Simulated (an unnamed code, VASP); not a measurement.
# One calculation of HgSe, two programs

```
Hg Se
1.0
     0.00000    2.96896    2.96896
     2.96896    0.00000    2.96896
     2.96896    2.96896    0.00000
Hg Se
1 1
Direct
  0.00000 0.00000 0.00000
  0.25000 0.25000 0.25000
```

Change from the starting cell: hydrostatic strain -4.0%.

Alike in both runs: task single point; functional HSE06; k mesh 6 × 6 × 6; occupations fermi-dirac, width 0.02 eV; no spin polarisation.

|  | VASP | unnamed code |
| --- | --- | --- |
| version | VASP 6.6.1 | unnamed code |
| potentials or method | VASP PAW PBE potentials, release 64 (Hg, Se) | plane waves, PAW |
| plane-wave cutoff (eV) | 400 | 420 |
| valence electrons in the cell | 18 | 36 |

The unnamed code gave:

| Quantity | Value |
| --- | --- |
| pressure (GPa) | 8.1 |

Which values does VASP return?

Pressure (GPa): 8.4.

VASP's potentials hold 18 valence electrons a cell and the unnamed code's 36, so a difference there can come from the potentials and not from the codes. The unnamed code's warnings: filled band counts differ across k points, stress exchange threshold loose, stress scf threshold loose.

Neither program's run includes spin-orbit coupling.

Cost of the runs:

|  | VASP | unnamed code |
| --- | --- | --- |
| wall time | not given | 34 s |
| run on | 1 core | 2 threads |
| processor | Intel Xeon Platinum 8488C (Sapphire Rapids) | AMD EPYC 7R13 (Zen 3) |
| GPUs | none | 1 NVIDIA H100 GPU |
| launch command | `mpirun -np 1 vasp_std > vasp.out` | not recorded |

Each time is that of a single run on a host shared with other jobs, which can slow it. A time includes anything else that the run computed. The unnamed code was a development build.
